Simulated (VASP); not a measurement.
# SrO (P6_3mc) in VASP: notebook

The runs below take SrO through relaxation of cell and atoms, with BLYP+D3(BJ), PBEsol, LDA.

All numbers are computed with VASP 6.6.1; they aren't measurements. Logs are shortened: lines on timing, memory, paths and dates and some standing lists are left out, and cuts for length are marked.

## 1. The cell of the first run

It takes space group P6_3mc (No. 186, hexagonal). The conventional cell has a = 4.275 Å, b = 4.275 Å, c = 5.156 Å, α = 90.00°, β = 90.00°, γ = 120.00°. Sr (site symmetry 3m) has 5 O at 2.47 to 2.58 Å within 3.3 Å. O (site symmetry 3m) has 5 Sr at 2.47 to 2.58 Å within 3.3 Å.

## 2. Relaxation of cell and atoms, BLYP+D3(BJ)

INCAR

```
SYSTEM = SrO
PREC = Accurate
ENCUT = 700
EDIFF = 1E-7
ISMEAR = 0
SIGMA = 0.01
LREAL = .FALSE.
LASPH = .TRUE.
NELM = 120
ALGO = Normal
ISIF = 3
LWAVE = .FALSE.
LCHARG = .FALSE.
GGA = B5
ALDAX = 1.0
AGGAX = 1.0
AGGAC = 1.0
ALDAC = 0.0
IVDW = 12
VDW_S6 = 1.0
VDW_S8 = 2.6996
VDW_A1 = 0.4298
VDW_A2 = 4.2359
IBRION = 2
NSW = 80
EDIFFG = -0.01
ISYM = -1
GGA_COMPAT = .FALSE.
NELMIN = 4
```

KPOINTS

```
explicit points
24
Reciprocal
  0.12500000   0.12500000   0.16666667 2
  0.12500000   0.12500000   0.50000000 2
  0.12500000   0.12500000   0.83333333 2
  0.12500000   0.37500000   0.16666667 2
  0.12500000   0.37500000   0.50000000 2
  0.12500000   0.37500000   0.83333333 2
  0.12500000   0.62500000   0.16666667 2
  0.12500000   0.62500000   0.50000000 2
  0.12500000   0.62500000   0.83333333 2
  0.12500000   0.87500000   0.16666667 2
  0.12500000   0.87500000   0.50000000 2
  0.12500000   0.87500000   0.83333333 2
  0.37500000   0.12500000   0.16666667 2
  0.37500000   0.12500000   0.50000000 2
  0.37500000   0.12500000   0.83333333 2
  0.37500000   0.37500000   0.16666667 2
  0.37500000   0.37500000   0.50000000 2
  0.37500000   0.37500000   0.83333333 2
  0.37500000   0.62500000   0.16666667 2
  0.37500000   0.62500000   0.50000000 2
  0.37500000   0.62500000   0.83333333 2
  0.37500000   0.87500000   0.16666667 2
  0.37500000   0.87500000   0.50000000 2
  0.37500000   0.87500000   0.83333333 2
```

POSCAR

```
SrO
1.0
    4.2754662700      0.0000000000      0.0000000000
   -2.1377331300      3.7026624000      0.0000000000
    0.0000000000      0.0000000000      5.1555949900
Sr O
2 2
Direct
    0.3333333333      0.6666666667      0.9381277000
    0.6666666667      0.3333333333      0.4381277000
    0.3333333333      0.6666666667      0.4368723000
    0.6666666667      0.3333333333      0.9368723000
```

Potentials or basis: VASP PAW PBE potentials, release 64 (Sr_sv, O).

Launch:

```bash
> cat potpaw_PBE.64/Sr_sv/POTCAR potpaw_PBE.64/O/POTCAR > POTCAR
> mpirun -np 1 vasp_std > vasp.out
```

OUTCAR:

```text
SYSTEM = SrO
   PREC = Accurate
   ENCUT = 700
   EDIFF = 1E-7
   ISMEAR = 0
   LREAL = .FALSE.
   LASPH = .TRUE.
   NELM = 120
   ISIF = 3
   GGA = B5
   IVDW = 12
   IBRION = 2
   NSW = 80
   EDIFFG = -0.01
   ISYM = -1
   NELMIN = 4
 IVDW          = 12

 ion  position               nearest neighbor table
   1  0.333  0.667  0.938-   4 2.47   4 2.47   4 2.47   3 2.57   3 2.58   2 3.57   2 3.57   2 3.57
                             2 3.57   2 3.57   2 3.57
   2  0.667  0.333  0.438-   3 2.47   3 2.47   3 2.47   4 2.57   4 2.58   1 3.57   1 3.57   1 3.57
                             1 3.57   1 3.57   1 3.57
   3  0.333  0.667  0.437-   2 2.47   2 2.47   2 2.47   1 2.57   1 2.58
   4  0.667  0.333  0.937-   1 2.47   1 2.47   1 2.47   2 2.57   2 2.58

IMPORTANT INFORMATION: All symmetrisations will be switched off!
NOSYMM: (Re-)initialisation of all symmetry stuff for point group C_1.

----------------------------------------------------------------------------------------

                                     Primitive cell

  volume of cell :      81.6162

  direct lattice vectors                    reciprocal lattice vectors
     4.275466270  0.000000000  0.000000000     0.233892618  0.135037966  0.000000000
    -2.137733130  3.702662400  0.000000000     0.000000000  0.270075932  0.000000000
     0.000000000  0.000000000  5.155594990     0.000000000  0.000000000  0.193964034

  length of vectors
     4.275466270  4.275466265  5.155594990     0.270075932  0.270075932  0.193964034

  position of ions in fractional coordinates (direct lattice)
     0.333333333  0.666666667  0.938127700
     0.666666667  0.333333333  0.438127700
     0.333333333  0.666666667  0.436872300
     0.666666667  0.333333333  0.936872300

  ion indices of the primitive-cell ions
   primitive index   ion index
                 1           1
                 2           2
                 3           3
                 4           4

----------------------------------------------------------------------------------------

 KPOINTS: explicit points

Read explicit list of k-points.

 Found     24 k-points:

 Following reciprocal coordinates:
            Coordinates               Weight
  0.125000  0.125000  0.166667      0.041667
  0.125000  0.125000  0.500000      0.041667
  0.125000  0.125000  0.833333      0.041667
  0.125000  0.375000  0.166667      0.041667
  0.125000  0.375000  0.500000      0.041667
  0.125000  0.375000  0.833333      0.041667
[... 16 lines left out ...]
  0.375000  0.875000  0.500000      0.041667
  0.375000  0.875000  0.833333      0.041667
   k-points           NKPTS =     24   k-points in BZ     NKDIM =     24   number of bands    NBANDS=     20
   number of dos      NEDOS =    301   number of ions     NIONS =      4
   total plane-waves  NPLWV =  76800
   dimension x,y,z NGX =    40 NGY =   40 NGZ =   48
   dimension x,y,z NGXF=    80 NGYF=   80 NGZF=   96
   ions per type =               2   2
   NGX,Y,Z   is equivalent  to a cutoff of  15.55, 15.55, 15.48 a.u.
   NGXF,Y,Z  is equivalent  to a cutoff of  31.11, 31.11, 30.96 a.u.
 SYSTEM =  SrO
   PREC   = accura    normal or accurate (medium, high low for compatibility)
   ISTART =      0    job   : 0-new  1-cont  2-samecut
   ICHARG =      2    charge: 1-file 2-atom 10-const
   ISPIN  =      1    spin polarized calculation?
   LNONCOLLINEAR =      F non collinear calculations
   LSORBIT =      F    spin-orbit coupling
   LASPH  =      T    aspherical Exc in radial PAW
   ENCUT  =  700.0 eV  51.45 Ry    7.17 a.u.   9.22  9.22 11.12*2*pi/ulx,y,z
   NELM   =    120;   NELMIN=  4; NELMDL= -5     # of ELM steps
   EDIFF  = 0.1E-06   stopping-criterion for ELM
   LREAL  =      F    real-space projection
   EDIFFG = -.1E-01   stopping-criterion for IOM
   NSW    =     80    number of steps for IOM
   IBRION =      2    ionic relax: 0-MD 1-quasi-New 2-CG
   NFREE  =      1    steps in history (QN), initial steepest desc. (CG)
   ISIF   =      3    stress and relaxation
   ISYM   =     -1    0-nonsym 1-usesym 2-fastsym
   POTIM  = 0.5000    time-step for ionic-motion
   TEBEG  =    0.0;   TEEND  =   0.0 temperature during run
   PSTRESS=    0.0 pullay stress
   NELECT =      32.0000    total number of electrons
   NUPDOWN=      -1.0000    fix difference up-down
   EMIN   =  10.00;   EMAX   =-10.00  energy-range for DOS
   EFERMI =   0.00;   METHOD = LEGACY
   ISMEAR =     0;   SIGMA  =   0.01  broadening in eV -4-tet -1-fermi 0-gaus
   EFERMI_NEDOS =   21; number of points for ismear=-14 and -15
   IALGO  =     38    algorithm
   IMIX   =      4    mixing-type and parameters
     AMIX     =   0.40;   BMIX     =  1.00
     AMIX_MAG =   1.60;   BMIX_MAG =  1.00
  volume/ion in A,a.u.               =      20.40       137.69
  Fermi-wavevector in a.u.,A,eV,Ry     =   1.198209  2.264287 19.533960  1.435706
  Thomas-Fermi vector in A             =   2.334104
   LORBIT       =      0    0 simple, 1 ext, 2 COOP (PROOUT), +10 PAW based schemes
   GGA     = B5    functional components
   LHFCALC =     F    Hartree Fock is set to
   AEXX    =    0.0000 exact exchange contribution
   IVDW    =    12    specifies the selected vdW correction
   LEPSILON=     F    determine dielectric tensor
   LRPA    =     F    only Hartree local field effects (RPA)
 conjugate gradient relaxation of ions
 non-spin polarized calculation
 Gauss-broadening in eV      SIGMA  =   0.01
  energy-cutoff  :      700.00
  volume of cell :       81.62
 maximum number of plane-waves:      3458
 NGX is ok and might be reduce to    40

--------------------------------------- Ionic step        1  -------------------------------------------

 number of electron      32.0000002 magnetization

 Free energy of the ion-electron system (eV)
  ---------------------------------------------------
  ext. energy  EPLUGINS =         0.00000000
  ---------------------------------------------------
  free energy    TOTEN  =       -22.85183090 eV

  energy without entropy =      -22.85183090  energy(sigma->0) =      -22.85183090

------------------------ aborting loop because EDIFF is reached ----------------------------------------

 Edisp (eV)   -1.93284

 E8    (eV) :    -1.4916

  FORCE on cell =-STRESS in cart. coord.  units (eV):
  Direction    XX          YY          ZZ          XY          YZ          ZX
  --------------------------------------------------------------------------------------
  -------------------------------------------------------------------------------------
  Total      -0.29166    -0.29108    -0.02401     0.00049    -0.00000    -0.00000
  in kB      -5.72538    -5.71402    -0.47126     0.00954    -0.00004    -0.00002
  external pressure =       -3.97 kB  Pullay stress =        0.00 kB

 VOLUME and BASIS-vectors are now :
 -----------------------------------------------------------------------------
  energy-cutoff  :      700.00
  volume of cell :       81.62
      direct lattice vectors                 reciprocal lattice vectors
     4.275466270  0.000000000  0.000000000     0.233892618  0.135037966  0.000000000
    -2.137733130  3.702662400  0.000000000     0.000000000  0.270075932  0.000000000
     0.000000000  0.000000000  5.155594990     0.000000000  0.000000000  0.193964034
[... 85 lines left out ...]
 POSITION                                       TOTAL-FORCE (eV/Angst)
 -----------------------------------------------------------------------------------
      0.00004      2.46074      4.83470         0.000211     -0.000122     -0.012310
      2.13105      1.23040      2.25756        -0.000213      0.000122     -0.012312
      0.00004      2.46074      2.25243         0.000287     -0.000164      0.012311
      2.13105      1.23040      4.82956        -0.000284      0.000164      0.012310
 -----------------------------------------------------------------------------------
    total drift:                                0.000000     -0.000000      0.000065

  FREE ENERGIE OF THE ION-ELECTRON SYSTEM (eV)
  ---------------------------------------------------
  free  energy   TOTEN  =       -24.7855803635 eV

  energy  without entropy=      -24.7855803635  energy(sigma->0) =      -24.78558036

--------------------------------------- Ionic step        4  -------------------------------------------

 number of electron      32.0000003 magnetization

 Free energy of the ion-electron system (eV)
  ---------------------------------------------------
  ext. energy  EPLUGINS =         0.00000000
  ---------------------------------------------------
  free energy    TOTEN  =       -22.84142355 eV

  energy without entropy =      -22.84142355  energy(sigma->0) =      -22.84142355

 E-fermi :   1.0602     XC(G=0):  -8.5619

 val. band max:        0.9356818856   @ k =   0.3750   0.3750   0.8333
 cond. band min:       4.5980767671   @ k =   0.1250   0.8750   0.1667
 fundamental gap:      3.6623948814
 Fermi energy:         1.0601667884

 k-point     1 :       0.1250    0.1250    0.1667
  band No.  band energies     occupation
      1     -31.2556      2.00000
      2     -31.1396      2.00000
      3     -14.6958      2.00000
      4     -14.5749      2.00000
      5     -13.5666      2.00000
      6     -13.4975      2.00000
[... 12 lines left out ...]
     19       7.4904      0.00000
     20       8.2180      0.00000
[... 553 lines left out ...]
 POSITION                                       TOTAL-FORCE (eV/Angst)
 -----------------------------------------------------------------------------------
      0.00005      2.45999      4.84047         0.000069     -0.000040     -0.009006
      2.13040      1.23004      2.25991        -0.000071      0.000041     -0.009006
      0.00005      2.45999      2.25605         0.000162     -0.000093      0.009007
      2.13039      1.23004      4.83660        -0.000160      0.000092      0.009005
 -----------------------------------------------------------------------------------
    total drift:                                0.000000     -0.000000      0.000056

  FREE ENERGIE OF THE ION-ELECTRON SYSTEM (eV)
  ---------------------------------------------------
  free  energy   TOTEN  =       -24.7856974700 eV

  energy  without entropy=      -24.7856974700  energy(sigma->0) =      -24.78569747

 reached required accuracy - stopping structural energy minimisation
```

Run time: 2.1 min. Hardware: 1 thread of Intel Xeon 6975P-C (Granite Rapids), shared host; peak memory 0.31 GiB.

What came out:

| Quantity | Value |
| --- | --- |
| Free energy | -24.7857 eV |
| Relaxed volume | 20.29 Å³/atom |
| Relaxed cell | a = 4.261 Å, b = 4.261 Å, c = 5.161 Å, α = 90.00°, β = 90.00°, γ = 120.00° |
| Space group after relaxing (to 0.1 Å) | P6_3/mmc (No. 194) |
| Energy gained by relaxing | 0.3 meV/atom |
| Ionic steps | 4 |
| Pressure after relaxing | 0.0 GPa |
| Largest force after relaxing | 0.009 eV/Å |
| Band gap on the k mesh | 3.66 eV (least direct gap 3.89 eV) |
| Dispersion energy per atom | -0.486 eV |

Forces on the atoms (eV/Å):
```
Sr   0.000  0.000 -0.009
Sr   0.000  0.000 -0.009
O    0.000  0.000  0.009
O    0.000  0.000  0.009
```

The path:
```csv
step,energy change (eV),largest force (eV/Å),pressure (GPa),volume (Å³)
1,0.0000,0.0156,-0.40,81.62
2,-0.0009,0.0119,0.13,81.02
3,-0.0009,0.0123,0.07,81.09
4,-0.0010,0.0090,0.01,81.15
```

Final structure:
```
Sr O
1.0
     4.26085    0.00002    0.00000
    -2.13041    3.69001    0.00000
     0.00000    0.00000    5.16110
Sr O
2 2
Direct
  0.33334 0.66666 0.93787
  0.66666 0.33334 0.43787
  0.33334 0.66666 0.43713
  0.66666 0.33334 0.93713
```

Levels at points of the mesh, in eV from the valence-band top:
```tsv
k point	band 14	band 15	band 16	band 17	band 18	band 19
(0.12, 0.12, 0.17)	-0.55	-0.40	-0.27	4.29	5.74	6.55
```

Caveat: the PAW data sets were made with another functional, which shifts forces and pressure a little; a shifted mesh leaves out Γ, where band edges can lie.

(Continued in part 2 of 3.)
